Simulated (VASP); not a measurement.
# Ge (P6_3/mmc) in VASP: a series of runs

Aim: see how the results for Ge move with the level of theory and the settings. Levels: PBE, LDA. Tasks: single point, elastic constants.

Program: VASP 6.6.1. These are calculated values, not measurements. Logs are shortened: lines on timing, memory, paths and dates and some standing lists are left out, and cuts for length are marked.

## 1. The cell of the first run

The structure is hexagonal, space group P6_3/mmc (No. 194). The conventional cell has a = 3.998 Å, b = 3.998 Å, c = 6.599 Å, α = 90.00°, β = 90.00°, γ = 120.00°. Ge (site symmetry 3m) has 4 Ge at 2.45 to 2.47 Å within 3.2 Å.

This isn't the form of Ge at room conditions, which is diamond.

## 2. Single point, PBE

POSCAR reads:

```
Ge
1.0
    3.9975858431      0.0000000000      0.0000000000
   -1.9987929216      3.4620108940      0.0000000000
    0.0000000000      0.0000000000      6.5993779500
Ge
4
Direct
    0.3333333333      0.6666666667      0.9370987500
    0.6666666667      0.3333333333      0.4370987500
    0.3333333333      0.6666666667      0.5629012500
    0.6666666667      0.3333333333      0.0629012500
```

INCAR.step1 reads:

```
SYSTEM = Ge
  ALGO = Normal
  EDIFF = 1E-6
  ENCUT = 520
  GGA = PE
  ISIF = 2
  ISMEAR = -1
  LASPH = .True.
  LCHARG = .True.
  LREAL = .False.
  LWAVE = .False.
  NBANDS = 36
  NELM = 100
  PREC = Accurate
  SIGMA = 0.05
```

KPOINTS.step1 reads:

```
k-points
0
Gamma
  8 8 4
  0 0 0
```

INCAR.step2 reads:

```
SYSTEM = Ge
  ALGO = Normal
  EDIFF = 1E-6
  ENCUT = 520
  GGA = PE
  ICHARG = 11
  ISIF = 2
  ISMEAR = -5
  LASPH = .True.
  LCHARG = .False.
  LORBIT = 10
  LREAL = .False.
  LWAVE = .False.
  NEDOS = 2001
  NELM = 100
  PREC = Accurate
  SIGMA = 0.05
```

KPOINTS.step2 reads:

```
k-points
0
Gamma
  12 12 6
  0 0 0
```

Potentials or basis: VASP PAW PBE potentials, release 64 (Ge_d).

On the command line:

```console
cat potpaw_PBE.64/Ge_d/POTCAR > POTCAR
cp INCAR.step1 INCAR
cp KPOINTS.step1 KPOINTS
mpirun -np 1 vasp_std > vasp.out
cp INCAR.step2 INCAR
cp KPOINTS.step2 KPOINTS
mpirun -np 1 vasp_std > vasp.out
```

OUTCAR:

```text
SYSTEM = Ge
   EDIFF = 1E-6
   ENCUT = 520
   GGA = PE
   ICHARG = 11
   ISIF = 2
   ISMEAR = -5
   LASPH = .True.
   LORBIT = 10
   LREAL = .False.
   NELM = 100
   PREC = Accurate

 ion  position               nearest neighbor table
   1  0.333  0.667  0.937-   4 2.45   4 2.45   4 2.45   3 2.47
   2  0.667  0.333  0.437-   3 2.45   3 2.45   3 2.45   4 2.47
   3  0.333  0.667  0.563-   2 2.45   2 2.45   2 2.45   1 2.47
   4  0.667  0.333  0.063-   1 2.45   1 2.45   1 2.45   2 2.47

  LATTYP: Found a hexagonal cell.
 ALAT       =     3.9975858431
 C/A-ratio  =     1.6508408347

  Lattice vectors:

 A1 = (   3.9975858431,   0.0000000000,   0.0000000000)
 A2 = (  -1.9987929216,   3.4620108940,   0.0000000000)
 A3 = (   0.0000000000,   0.0000000000,   6.5993779500)

Analysis of symmetry for initial positions (statically):
=====================================================================
 Subroutine PRICEL returns:
 Original cell was already a primitive cell.

 Routine SETGRP: Setting up the symmetry group for a
 hexagonal supercell.

 Subroutine GETGRP returns: Found 24 space group operations
 (whereof 12 operations were pure point group operations)
 out of a pool of 24 trial point group operations.

The static configuration has the point symmetry D_3d.
 The point group associated with its full space group is D_6h.

Analysis of symmetry for dynamics (positions and initial velocities):
=====================================================================
 Subroutine PRICEL returns:
 Original cell was already a primitive cell.

 Routine SETGRP: Setting up the symmetry group for a
 hexagonal supercell.

 Subroutine GETGRP returns: Found 24 space group operations
 (whereof 12 operations were pure point group operations)
 out of a pool of 24 trial point group operations.

The dynamic configuration has the point symmetry D_3d.
 The point group associated with its full space group is D_6h.

 Subroutine INISYM returns: Found 24 space group operations
 (whereof 12 operations are pure point group operations),
 and found     1 'primitive' translations

----------------------------------------------------------------------------------------

                                     Primitive cell

  volume of cell :      91.3333

  direct lattice vectors                    reciprocal lattice vectors
     3.997585843  0.000000000  0.000000000     0.250150976  0.144424733  0.000000000
    -1.998792922  3.462010894  0.000000000     0.000000000  0.288849467  0.000000000
     0.000000000  0.000000000  6.599377950     0.000000000  0.000000000  0.151529433

  length of vectors
     3.997585843  3.997585843  6.599377950     0.288849467  0.288849467  0.151529433

  position of ions in fractional coordinates (direct lattice)
     0.333333333  0.666666667  0.937098750
     0.666666667  0.333333333  0.437098750
     0.333333333  0.666666667  0.562901250
     0.666666667  0.333333333  0.062901250

  ion indices of the primitive-cell ions
   primitive index   ion index
                 1           1
                 2           2
                 3           3
                 4           4

----------------------------------------------------------------------------------------

 KPOINTS: k-points

Automatic generation of k-mesh.
 Grid dimensions read from file:
 generate k-points for:   12   12    6

 Generating k-lattice:

  Cartesian coordinates                     Fractional coordinates (reciprocal lattice)
     0.020845915  0.012035394  0.000000000     0.083333333  0.000000000  0.000000000
     0.000000000  0.024070789  0.000000000     0.000000000  0.083333333  0.000000000
     0.000000000  0.000000000  0.025254906     0.000000000  0.000000000  0.166666667

  Length of vectors
     0.024070789  0.024070789  0.025254906

  Shift w.r.t. Gamma in fractional coordinates (k-lattice)
     0.000000000  0.000000000  0.000000000

 TETIRR: Found    879 inequivalent tetrahedra from     5184

 Subroutine IBZKPT returns following result:
 ===========================================

 Found     76 irreducible k-points:

 Following reciprocal coordinates:
            Coordinates               Weight
  0.000000  0.000000  0.000000      1.000000
  0.083333  0.000000  0.000000      6.000000
  0.166667 -0.000000  0.000000      6.000000
  0.250000 -0.000000  0.000000      6.000000
  0.333333  0.000000  0.000000      6.000000
  0.416667  0.000000  0.000000      6.000000
[... 16 lines left out ...]
  0.250000 -0.000000  0.166667     12.000000
  0.333333  0.000000  0.166667     12.000000
 [... further k-points ...]
   k-points           NKPTS =     76   k-points in BZ     NKDIM =     76   number of bands    NBANDS=     33
   number of dos      NEDOS =   2001   number of ions     NIONS =      4
   total plane-waves  NPLWV =  45000
   dimension x,y,z NGX =    30 NGY =   30 NGZ =   50
   dimension x,y,z NGXF=    60 NGYF=   60 NGZF=  100
   ions per type =               4
   NGX,Y,Z   is equivalent  to a cutoff of  12.48, 12.48, 12.60 a.u.
   NGXF,Y,Z  is equivalent  to a cutoff of  24.95, 24.95, 25.19 a.u.
 SYSTEM =  Ge
   PREC   = accura    normal or accurate (medium, high low for compatibility)
   ISTART =      0    job   : 0-new  1-cont  2-samecut
   ICHARG =     11    charge: 1-file 2-atom 10-const
   ISPIN  =      1    spin polarized calculation?
   LNONCOLLINEAR =      F non collinear calculations
   LSORBIT =      F    spin-orbit coupling
   LASPH  =      T    aspherical Exc in radial PAW
   ENCUT  =  520.0 eV  38.22 Ry    6.18 a.u.   7.43  7.43 12.27*2*pi/ulx,y,z
   NELM   =    100;   NELMIN=  2; NELMDL=  0     # of ELM steps
   EDIFF  = 0.1E-05   stopping-criterion for ELM
   LREAL  =      F    real-space projection
[... 7 lines left out ...]
   TEBEG  =    0.0;   TEEND  =   0.0 temperature during run
   PSTRESS=    0.0 pullay stress
   NELECT =      56.0000    total number of electrons
   NUPDOWN=      -1.0000    fix difference up-down
   EMIN   =  10.00;   EMAX   =-10.00  energy-range for DOS
   EFERMI =   0.00;   METHOD = LEGACY
   ISMEAR =    -5;   SIGMA  =   0.05  broadening in eV -4-tet -1-fermi 0-gaus
   EFERMI_NEDOS =   21; number of points for ismear=-14 and -15
   IALGO  =     38    algorithm
   IMIX   =      4    mixing-type and parameters
     AMIX     =   0.40;   BMIX     =  1.00
     AMIX_MAG =   1.60;   BMIX_MAG =  1.00
  volume/ion in A,a.u.               =      22.83       154.09
  Fermi-wavevector in a.u.,A,eV,Ry     =   1.390789  2.628209 26.317650  1.934293
  Thomas-Fermi vector in A             =   2.514690
   LORBIT       =     10    0 simple, 1 ext, 2 COOP (PROOUT), +10 PAW based schemes
   GGA     = PE    functional components
   LHFCALC =     F    Hartree Fock is set to
   AEXX    =    0.0000 exact exchange contribution
   IVDW    =     0    specifies the selected vdW correction
   LEPSILON=     F    determine dielectric tensor
   LRPA    =     F    only Hartree local field effects (RPA)
 non-spin polarized calculation
 Fermi weights with tetrahedron method with Bloechl corrections
  energy-cutoff  :      520.00
  volume of cell :       91.33
 maximum number of plane-waves:      2491
 NGX is ok and might be reduce to    30

 number of electron      56.0000053 magnetization

 Free energy of the ion-electron system (eV)
  ---------------------------------------------------
  ext. energy  EPLUGINS =         0.00000000
  ---------------------------------------------------
  free energy    TOTEN  =       -17.97046460 eV

  energy without entropy =      -17.97046460  energy(sigma->0) =      -17.97046460

 E-fermi :   4.9636     XC(G=0):  -9.8794

 val. band max:        4.9574618640   @ k =   0.0000   0.0000   0.0000
 cond. band min:       4.9759975770   @ k =   0.0000   0.0000   0.1667
 fundamental gap:      0.0185357129
 Fermi energy:         4.9635684199

 k-point     1 :       0.0000    0.0000    0.0000
  band No.  band energies     occupation
      1     -19.9313      2.00000
      2     -19.9313      2.00000
      3     -19.8933      2.00000
      4     -19.8932      2.00000
      5     -19.8932      2.00000
      6     -19.8804      2.00000
[... 25 lines left out ...]
     32       7.2308      0.00000
     33       7.7169      0.00000

 k-point     2 :       0.0833    0.0000    0.0000
  band No.  band energies     occupation
      1     -19.9360      2.00000
      2     -19.9328      2.00000
      3     -19.8980      2.00000
      4     -19.8957      2.00000
      5     -19.8932      2.00000
      6     -19.8745      2.00000
[... 25 lines left out ...]
     32       7.4652      0.00000
     33       7.9867      0.00000

 k-point     3 :       0.1667   -0.0000    0.0000
  band No.  band energies     occupation
      1     -19.9441      2.00000
      2     -19.9358      2.00000
      3     -19.9067      2.00000
      4     -19.9013      2.00000
      5     -19.8923      2.00000
      6     -19.8654      2.00000
[... 25 lines left out ...]
     32       7.9841      0.00000
     33       8.2568      0.00000

 k-point     4 :       0.2500   -0.0000    0.0000
  band No.  band energies     occupation
      1     -19.9495      2.00000
      2     -19.9385      2.00000
      3     -19.9158      2.00000
      4     -19.9069      2.00000
      5     -19.8886      2.00000
      6     -19.8583      2.00000
[... 673 lines left out ...]
     32       8.1939      0.00000
     33       8.3600      0.00000

 k-point    23 :       0.2500   -0.0000    0.1667
  band No.  band energies     occupation
      1     -19.9464      2.00000
      2     -19.9368      2.00000
      3     -19.9136      2.00000
      4     -19.9097      2.00000
      5     -19.8919      2.00000
      6     -19.8593      2.00000
[... 25 lines left out ...]
     32       8.6996      0.00000
     33       9.3355      0.00000

 k-point    24 :       0.3333    0.0000    0.1667
  band No.  band energies     occupation
      1     -19.9473      2.00000
      2     -19.9384      2.00000
      3     -19.9219      2.00000
      4     -19.9136      2.00000
      5     -19.8846      2.00000
      6     -19.8542      2.00000
[... 25 lines left out ...]
     32       8.9450      0.00000
     33       9.6144      0.00000

 [... further k-points ...]

------------------------ aborting loop because EDIFF is reached ----------------------------------------

  FORCE on cell =-STRESS in cart. coord.  units (eV):
  Direction    XX          YY          ZZ          XY          YZ          ZX
  --------------------------------------------------------------------------------------
  -------------------------------------------------------------------------------------
  Total        1.4399466      1.4399466      1.5038213     -0.0000000     -0.0000000      0.0000000
  in kB       25.2596734     25.2596734     26.3801693     -0.0000000     -0.0000000      0.0000000
  external PRESSURE =      25.6331720 kB  Pullay stress =       0.0000000 kB

 VOLUME and BASIS-vectors are now :
 -----------------------------------------------------------------------------
  energy-cutoff  :      520.00
  volume of cell :       91.33
      direct lattice vectors                 reciprocal lattice vectors
     3.997585843  0.000000000  0.000000000     0.250150976  0.144424733  0.000000000
    -1.998792922  3.462010894  0.000000000     0.000000000  0.288849467  0.000000000
     0.000000000  0.000000000  6.599377950     0.000000000  0.000000000  0.151529433

 POSITION                                       TOTAL-FORCE (eV/Angst)
 -----------------------------------------------------------------------------------
     -0.00000      2.30801      6.18427        -0.000000      0.000000     -0.009220
      1.99879      1.15400      2.88458         0.000000     -0.000000     -0.009220
     -0.00000      2.30801      3.71480         0.000000      0.000000      0.009220
      1.99879      1.15400      0.41511        -0.000000     -0.000000      0.009220
 -----------------------------------------------------------------------------------
    total drift:                               -0.000000      0.000000     -0.000000

  FREE ENERGIE OF THE ION-ELECTRON SYSTEM (eV)
  ---------------------------------------------------
  free  energy   TOTEN  =       -17.9704645962 eV

  energy  without entropy=      -17.9704645962  energy(sigma->0) =      -17.97046460

 total charge

# of ion       s       p       d       tot
------------------------------------------
    1        1.128   1.257  10.023  12.408
    2        1.128   1.257  10.023  12.408
    3        1.128   1.257  10.023  12.408
    4        1.128   1.257  10.023  12.408
--------------------------------------------------
tot          4.513   5.029  40.091  49.634
```

It took 3 min on 1 thread of Intel Xeon Platinum 8259CL at 2.50GHz (Skylake/Cascade Lake), shared host; peak memory 0.3 GiB.

What came out:

| Property | Result |
| --- | --- |
| Valence electrons inside the program's atomic spheres | Ge 12.41 |

## 3. Elastic constants, LDA

INCAR reads:

```
SYSTEM = Ge
ALGO     = Normal         ! electronic algorithm
EDIFF    = 1E-8           ! SCF threshold, eV
ENCUT    = 600            ! plane-wave cutoff, eV
GGA      = CA             ! functional
IBRION   = 6              ! ionic algorithm
ISIF     = 3              ! what is computed and relaxed
ISMEAR   = -1             ! smearing method
LASPH    = .TRUE.         ! aspherical terms in the spheres
LCHARG   = .FALSE.        ! write CHGCAR
LREAL    = .FALSE.        ! projectors in reciprocal space
LWAVE    = .FALSE.        ! write WAVECAR
NELM     = 100            ! most SCF steps
NFREE    = 2            
NSW      = 1              ! ionic steps
POTIM    = 0.015          ! step
PREC     = Accurate       ! precision mode
SIGMA    = 0.05           ! smearing width, eV
```

KPOINTS reads:

```
k-points
0
G
  6 6 3
  0 0 0
```

POSCAR is that of step 2.

Potentials or basis: VASP PAW LDA potentials, release 64 (Ge_d).

On the command line:

```console
cat potpaw_LDA.64/Ge_d/POTCAR > POTCAR
mpirun -np 1 vasp_std > vasp.out
```

Run time: 9.8 min. Hardware: 1 thread of Intel Xeon 6975P-C (Granite Rapids), shared host; peak memory 0.35 GiB.

The run converged. Its results:

```
Voigt bulk modulus            : 62 GPa
Highest phonon frequency at Γ : 280 cm⁻¹
```

Phonon frequencies in cm⁻¹ (negative: imaginary):
| q point | frequencies |
| --- | --- |
| (0.000, 0.000, 0.000) | 0 0 0 52 52 209 228 270 270 278 278 280 |

Elastic tensor in Voigt notation (GPa, in the Cartesian axes of the cell as first typed):
```
132  32  20   0   0   0
 32 132  20   0   0   0
 20  20 147   0   0   0
  0   0   0  36   0   0
  0   0   0   0  36   0
  0   0   0   0   0  50
```

Clamped-ion elastic tensor (GPa):
```
156  25   6   0   0   0
 25 156   6   0   0   0
  6   6 173   0   0   0
  0   0   0  46   0   0
  0   0   0   0  46   0
  0   0   0   0   0  65
```

Pressure term: the cell is under a tension of 1.7 GPa (a pressure of −1.7 GPa), the mean of the first three numbers on OUTCAR's first "in kB" line. That line isn't among those quoted here. VASP's IBRION = 6 tables leave the pressure out of the nine constants of the upper-left block (C11, C12, …, C33). This is a convention, and it matters only for a stressed cell: the moduli and the test of stability need the slopes of stress against strain, which include it. So 1.7 GPa was taken from those nine, and the others, such as C44, are unchanged. That makes C11 132 GPa in place of 133, and the Voigt bulk modulus 62 GPa in place of 64.

Caveat: the cell is under stress, which shifts elastic constants.
